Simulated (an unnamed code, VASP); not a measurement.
# One calculation of Ag, two programs

File INCAR:

```
  PREC = Accurate
  ENCUT = 520
  EDIFF = 1E-7
  ISMEAR = 0
  SIGMA = 0.15
  LREAL = F
  LASPH = T
  NELM = 100
  ALGO = Normal
  ISIF = 2
  LWAVE = F
  LCHARG = F
  GGA = PE
  NBANDS = 12
```

The input KPOINTS:

```
Automatic mesh
0
Gamma
  20 20 20
```

POSCAR

```
Ag
1.0
    0.0000000000      1.9920225000      1.9920225000
    1.9920225000      0.0000000000      1.9920225000
    1.9920225000      1.9920225000      0.0000000000
Ag
1
Direct
    0.0000000000      0.0000000000      0.0000000000
```

Input for the unnamed code:

```yaml
crystal:
  lattice:
    - [0.0, 1.9920225, 1.9920225]
    - [1.9920225, 0.0, 1.9920225]
    - [1.9920225, 1.9920225, 0.0]
  atoms:
    - { symbol: Ag, position: [0.0, 0.0, 0.0] }
basis:
  ecutwfc: 420
kpoints:
  mp_grid: { grid: [20, 20, 20] }
hamiltonian:
  xc: pbe
scf:
  occupations: { method: gaussian, width: 0.15 }
output:
  forces: true
  stress: true
  eigenvalues: true
```

Change from the starting cell: strain -0.025 along x and y, -0.025 along z, atoms carried along.

Alike in both runs: task single point; functional PBE; k mesh 20 × 20 × 20; occupations gaussian, width 0.15 eV; no spin polarisation.

```csv
,VASP,unnamed code
version,VASP 6.6.1,unnamed code
potentials or method,"VASP PAW PBE potentials, release 64 (Ag)","scalar-relativistic, plane waves, PAW"
plane-wave cutoff (eV),520,420
valence electrons in the cell,11,19
```

```tsv
	VASP	unnamed code	unnamed code less VASP
gap on the k mesh at the Fermi level (eV)	none	none	-
pressure (GPa)	15.4	15.7	+0.29
```

A gap of «none» marks a metal or a gap that the smearing closes. VASP's potentials hold 11 valence electrons a cell and the unnamed code's 19, so a difference there can come from the potentials and not from the codes.

Cost of the runs:

- unnamed code: 2.9 s of wall time on 1 thread of an Arm Neoverse V1, started by `dft run input.yaml --threads 1 --pin off --max-ram 2560MiB --backend cpu --events-out ev --progress --plain --runs-dir out`.

Each run was timed once on a shared host, so it is rough. A run may also have computed things that aren't shown. The unnamed code was a development build. These times show the scale of the cost.
